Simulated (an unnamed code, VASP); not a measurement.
**Two plane-wave programs on Sb**

```
Sb
1.0
     4.34525    0.00101   -4.58782
     4.34525    0.00101    4.58782
    -2.17403   -5.95771    0.00000
Sb
8
Direct
  0.57907 0.54060 0.23942
  0.07907 0.04060 0.23942
  0.04060 0.57907 0.23942
  0.54060 0.07907 0.23942
  0.42093 0.45940 0.76058
  0.92093 0.95940 0.76058
  0.95940 0.42093 0.76058
  0.45940 0.92093 0.76058
```

Alike in both runs: functional PBE; dispersion D3(BJ); k mesh 6 × 6 × 6; occupations gaussian, width 0.1 eV; no spin polarisation.

The unnamed code relaxed the structure, and its values are those at the end. VASP's run is a single point on that final structure, the one shown.

|  | VASP | unnamed code |
| --- | --- | --- |
| version | VASP 6.6.1 | unnamed code |
| potentials or method | VASP PAW PBE potentials, release 64 (Sb) | scalar-relativistic, plane waves, PAW |
| plane-wave cutoff (eV) | 500 | 420 |
| valence electrons in the cell | 40 | 120 |

The unnamed code gave:

* gap on the k mesh at the Fermi level (eV): none
* pressure (GPa): 0.1
* rms of the force components (eV/Å): 0.007

Question: Which values does VASP return?

Answer: gap on the k mesh at the Fermi level (eV): none; pressure (GPa): 0.1; rms of the force components (eV/Å): 0.021.

A gap of «none» marks a metal or a gap that the smearing closes. VASP's potentials hold 40 valence electrons a cell and the unnamed code's 120, so a difference there can come from the potentials and not from the codes.

Neither program's run includes spin-orbit coupling.

How long it took:

|  | unnamed code | VASP |
| --- | --- | --- |
| wall time | 113 s | not given |
| run on | 1 thread | 1 core |
| processor | Intel Xeon 6975P-C (Granite Rapids) | virtual AMD Turin |
| launch command | `dft run input.yaml --threads 1 --pin off --max-ram 2560MiB --backend cpu --events-out ev --progress --plain --runs-dir out` | `mpirun -np 1 vasp_std > vasp.out` |

Each time is that of a single run on a host shared with other jobs, which can slow it. The unnamed code's time covers its whole relaxation, of 3 steps. The unnamed code was a development build.
